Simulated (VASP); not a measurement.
# NbAl4F3 in VASP: a series of runs

Runs on NbAl4F3. Level: PBE. Tasks: single point.

All numbers are computed with VASP 6.6.1; they aren't measurements. Logs are shortened: lines on timing, memory, paths and dates and some standing lists are left out, and cuts for length are marked.

### Step 1. The cell of the first run

The typed cell holds 8 atoms: a = 4.974 Å, b = 4.990 Å, c = 5.870 Å, α = 94.71°, β = 95.67°, γ = 110.56°.

### Step 2. Single point, PBE

Contents of INCAR:

```
SYSTEM = NbAl4F3
PREC = Accurate
ENCUT = 520
EDIFF = 1E-7
ISMEAR = 0
SIGMA = 0.2
LREAL = .FALSE.
LASPH = .TRUE.
NELM = 60
ALGO = Normal
ISIF = 2
LWAVE = .FALSE.
LCHARG = .TRUE.
GGA = PE
LELF = .TRUE.
LVHAR = .TRUE.
NBANDS = 33
```

Contents of KPOINTS:

```
regular mesh
0
G
  6 6 4
  0 0 0
```

Contents of POSCAR:

```
NbAl4F3
1.0
    2.8307623988     -4.0903831013     -0.0338913420
    2.8441119447      4.0996151833      0.0096273008
   -0.9081071673      0.0293959921      5.7995117179
Al Nb F
4 1 3
Direct
    0.8513445967      0.3508603315      0.3227840038
    0.3517964786      0.8509164175      0.3255832850
    0.3196467449      0.3220485633      0.1047557970
    0.9015729490      0.8999074146      0.6360827372
    0.8252193920      0.8267256064      0.1749369006
    0.2155657689      0.2166197358      0.7895113098
    0.6571023313      0.9521724902      0.8261359097
    0.9565080788      0.6595057806      0.8308974667
```

Potentials or basis: VASP PAW PBE potentials, release 64 (Al, Nb_sv, F).

The run is started by

```sh
cat potpaw_PBE.64/Al/POTCAR potpaw_PBE.64/Nb_sv/POTCAR potpaw_PBE.64/F/POTCAR > POTCAR
mpirun -np 1 vasp_std > vasp.out
```

OUTCAR:

```text
SYSTEM = NbAl4F3
   PREC = Accurate
   ENCUT = 520
   EDIFF = 1E-7
   ISMEAR = 0
   LREAL = .FALSE.
   LASPH = .TRUE.
   NELM = 60
   ISIF = 2
   GGA = PE

 ion  position               nearest neighbor table
   1  0.851  0.351  0.323-   5 2.63   5 2.64   3 2.77   3 2.81   2 2.84   2 2.84   4 3.08   4 3.09

   2  0.352  0.851  0.326-   5 2.63   5 2.64   3 2.79   3 2.82   1 2.84   1 2.84   4 3.05   4 3.08

   3  0.320  0.322  0.105-   6 1.85   1 2.77   2 2.79   1 2.81   2 2.82   5 2.83   5 2.90   4 3.34

   4  0.902  0.900  0.636-   8 1.79   7 1.80   6 1.87   5 2.67   2 3.05   1 3.08   2 3.08   1 3.09
                             3 3.34
   5  0.825  0.827  0.175-   7 2.35   8 2.36   2 2.63   1 2.63   2 2.64   1 2.64   4 2.67   3 2.83
                             3 2.90
   6  0.216  0.217  0.790-   3 1.85   4 1.87
   7  0.657  0.952  0.826-   4 1.80   5 2.35
   8  0.957  0.660  0.831-   4 1.79   5 2.36

  LATTYP: Found a triclinic cell.
 ALAT       =     4.9744947781
 B/A-ratio  =     1.6464234359
 C/A-ratio  =     1.1800699958
 COS(alpha) =     0.0100049132
 COS(beta)  =     0.0988793714
 COS(gamma) =     0.8213670272

  Lattice vectors:

 A1 = (   2.8307623988,  -4.0903831013,  -0.0338913420)
 A2 = (  -0.0133495459,  -8.1899982846,  -0.0435186428)
 A3 = (   0.9081071673,  -0.0293959921,  -5.7995117179)

Analysis of symmetry for initial positions (statically):
=====================================================================
 Subroutine PRICEL returns:
 Original cell was already a primitive cell.

 Routine SETGRP: Setting up the symmetry group for a
 triclinic supercell.

 Subroutine GETGRP returns: Found  1 space group operations
 (whereof  1 operations were pure point group operations)
 out of a pool of  2 trial point group operations.

The static configuration has the point symmetry C_1 .

Analysis of symmetry for dynamics (positions and initial velocities):
=====================================================================
 Subroutine PRICEL returns:
 Original cell was already a primitive cell.

 Routine SETGRP: Setting up the symmetry group for a
 triclinic supercell.

 Subroutine GETGRP returns: Found  1 space group operations
 (whereof  1 operations were pure point group operations)
 out of a pool of  2 trial point group operations.

The dynamic configuration has the point symmetry C_1 .

 Subroutine INISYM returns: Found  1 space group operations
 (whereof  1 operations are pure point group operations),
 and found     1 'primitive' translations

----------------------------------------------------------------------------------------

                                     Primitive cell

  volume of cell :     134.6782

  direct lattice vectors                    reciprocal lattice vectors
     2.830762399 -4.090383101 -0.033891342     0.176535551 -0.122538080  0.028263643
     2.844111945  4.099615183  0.009627301     0.176132703  0.121669784  0.026962747
    -0.908107167  0.029395992  5.799511718     0.000739260 -0.000918065  0.172548718

  length of vectors
     4.974494778  4.989580152  5.870252032     0.216746893  0.215762034  0.172552744

  position of ions in fractional coordinates (direct lattice)
     0.851344597  0.350860332  0.322784004
     0.351796479  0.850916418  0.325583285
     0.319646745  0.322048563  0.104755797
     0.901572949  0.899907415  0.636082737
     0.825219392  0.826725606  0.174936901
     0.215565769  0.216619736  0.789511310
     0.657102331  0.952172490  0.826135910
     0.956508079  0.659505781  0.830897467

  ion indices of the primitive-cell ions
   primitive index   ion index
                 1           1
                 2           2
                 3           3
                 4           4
                 5           5
                 6           6
                 7           7
                 8           8

----------------------------------------------------------------------------------------

 KPOINTS: regular mesh

Automatic generation of k-mesh.
 Grid dimensions read from file:
 generate k-points for:    6    6    4

 Generating k-lattice:

  Cartesian coordinates                     Fractional coordinates (reciprocal lattice)
     0.029422592 -0.020423013  0.004710607     0.166666667  0.000000000 -0.000000000
     0.029355451  0.020278297  0.004493791    -0.000000000  0.166666667  0.000000000
     0.000184815 -0.000229516  0.043137180     0.000000000 -0.000000000  0.250000000

  Length of vectors
     0.036124482  0.035960339  0.043138186

  Shift w.r.t. Gamma in fractional coordinates (k-lattice)
     0.000000000  0.000000000  0.000000000

 Subroutine IBZKPT returns following result:
 ===========================================

 Found     76 irreducible k-points:

 Following reciprocal coordinates:
            Coordinates               Weight
  0.000000  0.000000  0.000000      1.000000
  0.166667  0.000000  0.000000      2.000000
  0.333333  0.000000  0.000000      2.000000
  0.500000 -0.000000  0.000000      1.000000
  0.000000  0.166667  0.000000      2.000000
  0.166667  0.166667  0.000000      2.000000
[... 16 lines left out ...]
  0.333333 -0.000000  0.250000      2.000000
  0.500000  0.000000  0.250000      2.000000
 [... further k-points ...]
   k-points           NKPTS =     76   k-points in BZ     NKDIM =     76   number of bands    NBANDS=     33
   number of dos      NEDOS =    301   number of ions     NIONS =      8
   total plane-waves  NPLWV =  76800
   dimension x,y,z NGX =    40 NGY =   40 NGZ =   48
   dimension x,y,z NGXF=    80 NGYF=   80 NGZF=   96
   ions per type =               4   1   3
   NGX,Y,Z   is equivalent  to a cutoff of  13.37, 13.33, 13.59 a.u.
   NGXF,Y,Z  is equivalent  to a cutoff of  26.74, 26.65, 27.19 a.u.
 SYSTEM =  NbAl4F3
   PREC   = accura    normal or accurate (medium, high low for compatibility)
   ISTART =      0    job   : 0-new  1-cont  2-samecut
   ICHARG =      2    charge: 1-file 2-atom 10-const
   ISPIN  =      1    spin polarized calculation?
   LNONCOLLINEAR =      F non collinear calculations
   LSORBIT =      F    spin-orbit coupling
   LASPH  =      T    aspherical Exc in radial PAW
   ENCUT  =  520.0 eV  38.22 Ry    6.18 a.u.   9.25  9.28 10.91*2*pi/ulx,y,z
   NELM   =     60;   NELMIN=  2; NELMDL= -5     # of ELM steps
   EDIFF  = 0.1E-06   stopping-criterion for ELM
   LREAL  =      F    real-space projection
   EDIFFG = 0.1E-05   stopping-criterion for IOM
   NSW    =      0    number of steps for IOM
   IBRION =     -1    ionic relax: 0-MD 1-quasi-New 2-CG
   NFREE  =      0    steps in history (QN), initial steepest desc. (CG)
   ISIF   =      2    stress and relaxation
   ISYM   =      2    0-nonsym 1-usesym 2-fastsym
   POTIM  = 0.5000    time-step for ionic-motion
   TEBEG  =    0.0;   TEEND  =   0.0 temperature during run
   PSTRESS=    0.0 pullay stress
   NELECT =      46.0000    total number of electrons
   NUPDOWN=      -1.0000    fix difference up-down
   EMIN   =  10.00;   EMAX   =-10.00  energy-range for DOS
   EFERMI =   0.00;   METHOD = LEGACY
   ISMEAR =     0;   SIGMA  =   0.20  broadening in eV -4-tet -1-fermi 0-gaus
   EFERMI_NEDOS =   21; number of points for ismear=-14 and -15
   IALGO  =     38    algorithm
   IMIX   =      4    mixing-type and parameters
     AMIX     =   0.40;   BMIX     =  1.00
     AMIX_MAG =   1.60;   BMIX_MAG =  1.00
  volume/ion in A,a.u.               =      16.83       113.61
  Fermi-wavevector in a.u.,A,eV,Ry     =   1.144357  2.162522 17.817565  1.309554
  Thomas-Fermi vector in A             =   2.281050
   LORBIT       =      0    0 simple, 1 ext, 2 COOP (PROOUT), +10 PAW based schemes
   GGA     = PE    functional components
   LHFCALC =     F    Hartree Fock is set to
   AEXX    =    0.0000 exact exchange contribution
   IVDW    =     0    specifies the selected vdW correction
   LEPSILON=     F    determine dielectric tensor
   LRPA    =     F    only Hartree local field effects (RPA)
 non-spin polarized calculation
 Gauss-broadening in eV      SIGMA  =   0.20
  energy-cutoff  :      520.00
  volume of cell :      134.68
 maximum number of plane-waves:      3653
 NGX is ok and might be reduce to    40

 number of electron      45.9999999 magnetization

 Free energy of the ion-electron system (eV)
  ---------------------------------------------------
  ext. energy  EPLUGINS =         0.00000000
  ---------------------------------------------------
  free energy    TOTEN  =       -41.95562751 eV

  energy without entropy =      -41.91094150  energy(sigma->0) =      -41.93328450

 E-fermi :   5.1536     XC(G=0):  -9.4151

 val. band max:        5.1469391471   @ k =   0.3333   0.5000   0.5000
 cond. band min:       5.1576083797   @ k =   0.0000   0.1667   0.0000
 fundamental gap:      0.0106692326
 Fermi energy:         5.1535576324

 k-point     1 :       0.0000    0.0000    0.0000
  band No.  band energies     occupation
      1     -49.4555      2.00000
      2     -25.7213      2.00000
      3     -25.6100      2.00000
      4     -25.4539      2.00000
      5     -20.4801      2.00000
      6     -19.6599      2.00000
[... 25 lines left out ...]
     32      10.2190      0.00000
     33      10.5432      0.00000

 k-point     2 :       0.1667    0.0000    0.0000
  band No.  band energies     occupation
      1     -49.4555      2.00000
      2     -25.7211      2.00000
      3     -25.6107      2.00000
      4     -25.4544      2.00000
      5     -20.4735      2.00000
      6     -19.6621      2.00000
[... 25 lines left out ...]
     32      10.2387      0.00000
     33      10.6034      0.00000

 k-point     3 :       0.3333    0.0000    0.0000
  band No.  band energies     occupation
      1     -49.4554      2.00000
      2     -25.7208      2.00000
      3     -25.6121      2.00000
      4     -25.4555      2.00000
      5     -20.4602      2.00000
      6     -19.6668      2.00000
[... 25 lines left out ...]
     32      10.8541      0.00000
     33      11.1718      0.00000

 k-point     4 :       0.5000   -0.0000    0.0000
  band No.  band energies     occupation
      1     -49.4554      2.00000
      2     -25.7207      2.00000
      3     -25.6128      2.00000
      4     -25.4560      2.00000
      5     -20.4533      2.00000
      6     -19.6692      2.00000
[... 25 lines left out ...]
     32      10.5918      0.00000
     33      10.6573      0.00000

 k-point     5 :       0.0000    0.1667    0.0000
  band No.  band energies     occupation
      1     -49.4555      2.00000
      2     -25.7211      2.00000
      3     -25.6106      2.00000
      4     -25.4544      2.00000
      5     -20.4735      2.00000
      6     -19.6627      2.00000
[... 604 lines left out ...]
 k-point    22 :       0.1667   -0.0000    0.2500
  band No.  band energies     occupation
      1     -49.4554      2.00000
      2     -25.7223      2.00000
      3     -25.6106      2.00000
      4     -25.4544      2.00000
      5     -20.4724      2.00000
      6     -19.6595      2.00000
[... 25 lines left out ...]
     32      10.3997      0.00000
     33      10.7678      0.00000

 k-point    23 :       0.3333   -0.0000    0.2500
  band No.  band energies     occupation
      1     -49.4554      2.00000
      2     -25.7220      2.00000
      3     -25.6120      2.00000
      4     -25.4555      2.00000
      5     -20.4592      2.00000
      6     -19.6641      2.00000
[... 25 lines left out ...]
     32      10.8781      0.00000
     33      11.2943      0.00000

 k-point    24 :       0.5000    0.0000    0.2500
  band No.  band energies     occupation
      1     -49.4554      2.00000
      2     -25.7218      2.00000
      3     -25.6127      2.00000
      4     -25.4560      2.00000
      5     -20.4527      2.00000
      6     -19.6666      2.00000
[... 25 lines left out ...]
     32      10.5941      0.00000
     33      11.2185      0.00000

 [... further k-points ...]

------------------------ aborting loop because EDIFF is reached ----------------------------------------

  FORCE on cell =-STRESS in cart. coord.  units (eV):
  Direction    XX          YY          ZZ          XY          YZ          ZX
  --------------------------------------------------------------------------------------
  -------------------------------------------------------------------------------------
  Total       -0.0706027     -0.0212292      0.0497737     -0.0437806     -0.0910561      0.0295654
  in kB       -0.8399135     -0.2525494      0.5921251     -0.5208284     -1.0832348      0.3517200
  external PRESSURE =      -0.1667793 kB  Pullay stress =       0.0000000 kB

 VOLUME and BASIS-vectors are now :
 -----------------------------------------------------------------------------
  energy-cutoff  :      520.00
  volume of cell :      134.68
      direct lattice vectors                 reciprocal lattice vectors
     2.830762399 -4.090383101 -0.033891342     0.176535551 -0.122538080  0.028263643
     2.844111945  4.099615183  0.009627301     0.176132703  0.121669784  0.026962747
    -0.908107167  0.029395992  5.799511718     0.000739260 -0.000918065  0.172548718

 POSITION                                       TOTAL-FORCE (eV/Angst)
 -----------------------------------------------------------------------------------
      3.11472     -2.03444      1.84651         0.000249     -0.001463     -0.006048
      3.12029      2.05902      1.88449         0.000382      0.000238     -0.004892
      1.72566      0.01588      0.59980         0.009607      0.000714      0.014787
      4.53394      0.02019      3.66708         0.035554      0.001894     -0.095227
      4.52844      0.01894      0.99454        -0.004381      0.000651      0.026120
      0.50935      0.02952      4.57356        -0.004558     -0.000452     -0.005215
      3.81797      1.24003      4.77808        -0.017856      0.027804      0.034093
      3.82881     -1.18434      4.79273        -0.018996     -0.029386      0.036382
 -----------------------------------------------------------------------------------
    total drift:                               -0.000621      0.000076     -0.000802

  FREE ENERGIE OF THE ION-ELECTRON SYSTEM (eV)
  ---------------------------------------------------
  free  energy   TOTEN  =       -41.9556275092 eV

  energy  without entropy=      -41.9109414985  energy(sigma->0) =      -41.93328450
```

Run time: 6.1 min. Hardware: 1 thread of Intel Xeon Platinum 8488C (Sapphire Rapids), shared host; peak memory 0.45 GiB.

What came out:

```yaml
Free_energy: -41.9556 eV
Pressure: 0.0 GPa
Largest_force: 0.102 eV/Å
Band_gap_on_the_k_mesh: zero (bands 23 and 24 overlap by 0.60 eV)
```

Forces on the atoms (eV/Å):
```
Al   0.000 -0.001 -0.006
Al   0.000  0.000 -0.005
Al   0.010  0.001  0.015
Al   0.036  0.002 -0.095
Nb  -0.004  0.001  0.026
F   -0.005  0.000 -0.005
F   -0.018  0.028  0.034
F   -0.019 -0.029  0.036
```

Levels at points of the mesh, in eV from the Fermi level:
```csv
k point,band 20,band 21,band 22,band 23,band 24,band 25,band 26,band 27
"(0.00, 0.00, 0.00)",-2.29,-1.46,-1.14,-0.61,0.32,1.25,2.03,2.64
"(0.50, 0.00, 0.00)",-2.32,-1.99,-0.84,-0.59,1.30,1.44,1.90,2.22
"(0.00, 0.50, 0.00)",-2.29,-1.99,-0.85,-0.62,1.34,1.43,1.91,2.23
"(0.50, 0.50, 0.00)",-3.07,-1.06,-0.83,-0.46,-0.31,1.39,1.66,2.89
"(0.00, 0.00, 0.50)",-2.39,-1.52,-1.04,-0.90,0.45,0.88,2.18,2.40
"(0.50, 0.00, 0.50)",-2.44,-2.02,-0.98,-0.72,1.05,1.38,2.07,2.22
"(0.00, 0.50, 0.50)",-2.42,-2.02,-0.99,-0.74,1.04,1.41,2.07,2.20
"(0.50, 0.50, 0.50)",-3.07,-1.49,-1.23,-0.77,-0.02,1.07,2.31,2.67
```

(Part 1 of 2 ends here.)
